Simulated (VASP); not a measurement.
The system is Nb.

```
Nb
1.0
     0.00000    2.89513    2.89513
     2.89513    0.00000    2.89513
     2.89513    2.89513    0.00000
Nb
2
Direct
  0.12500 0.12500 0.12500
  0.87500 0.87500 0.87500
```

This isn't the form of Nb at room conditions, which is bcc.

```yaml
Program: VASP 6.6.1
Task: relaxation of cell and atoms
Functional: revPBE
Potentials_or_basis: VASP PAW PBE potentials, release 64 (Nb_sv)
Cutoff: 500 eV
k_mesh: 9 × 9 × 9
Occupations: fermi-dirac, width 0.1 eV
Spin: no spin polarisation
```

At the start: pressure 6.0 GPa; volume 24.27 Å³/atom.

Task: How do energy, volume and symmetry change on relaxing?

Result: Over 3 steps the energy falls by 36.1 meV/atom and the volume is 26.31 Å³/atom (+8.4 %); space group Fd-3m (No. 227, to 0.1 Å) before and after.

The path:
| step | energy change (eV) | largest force (eV/Å) | pressure (GPa) | volume (Å³) |
| --- | --- | --- | --- | --- |
| 1 | 0.0000 | 0.0000 | 6.03 | 48.53 |
| 2 | -0.0483 | 0.0000 | -2.81 | 55.23 |
| 3 | -0.0722 | 0.0000 | -0.01 | 52.63 |

Final structure:
```
CELL_PARAMETERS angstrom
0.00000 2.97438 2.97438
2.97438 0.00000 2.97438
2.97438 2.97438 0.00000
ATOMIC_POSITIONS crystal
Nb 0.12500 0.12500 0.12500
Nb 0.87500 0.87500 0.87500
```

Caveat: the PAW data sets were made with another functional, which shifts forces and pressure a little.

Cost: the revPBE cell relaxation behind this (2 atoms in its input) took 76 s (wall time) on one MPI rank of Intel Xeon (Emerald Rapids). Launch command: `mpirun -np 1 vasp_std > vasp.out`. The host was shared with other jobs, which can slow a run.
